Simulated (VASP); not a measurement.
# BN: single point with PBE+D3(BJ)

The system is BN, a slab with vacuum.

```
CELL_PARAMETERS angstrom
2.50818 0.00000 0.00000
-1.25409 2.17215 0.00000
0.00000 0.00000 17.50000
ATOMIC_POSITIONS crystal
B 0.33333 0.66667 0.25714
B 0.33333 0.66667 0.44743
N 0.66667 0.33333 0.25714
N 0.00000 0.00000 0.44743
```

- Program: VASP 6.6.1
- Task: single point
- Functional: PBE
- Dispersion: D3(BJ)
- Potentials or basis: VASP PAW PBE potentials, release 64 (B, N)
- Cutoff: 520 eV
- k mesh: 12 × 12 × 1
- Occupations: gaussian, width 0.05 eV
- Spin: no spin polarisation
- Dipole correction: yes
- Further INCAR settings: ALGO = Normal; EDIFF = 1e-06; NBANDS = 16; NELMDL = -8

```
Largest force              : 0.020 eV/Å
Band gap on the k mesh     : 4.12 eV
Dispersion energy per atom : -0.106 eV
```

Forces in eV/Å, atoms in the order of the input:
```
B    0.000  0.000  0.007
B    0.000  0.000 -0.007
N    0.000  0.000 -0.020
N    0.000  0.000  0.020
```

Levels at points of the mesh, in eV from the valence-band top:
| k point | band 4 | band 5 | band 6 | band 7 | band 8 | band 9 | band 10 | band 11 | band 12 | band 13 |
| --- | --- | --- | --- | --- | --- | --- | --- | --- | --- | --- |
| (0.00, 0.00, 0.00) | -4.69 | -1.33 | -1.33 | -1.33 | -1.33 | 4.79 | 5.35 | 6.21 | 7.77 | 7.92 |
| (0.50, 0.00, 0.00) | -8.81 | -4.13 | -4.10 | -0.94 | -0.90 | 4.49 | 5.13 | 9.58 | 9.96 | 12.64 |

Wall time 76 s on 1 thread of Intel Xeon 8481C, with other jobs on the host, peak memory 0.23 GiB.
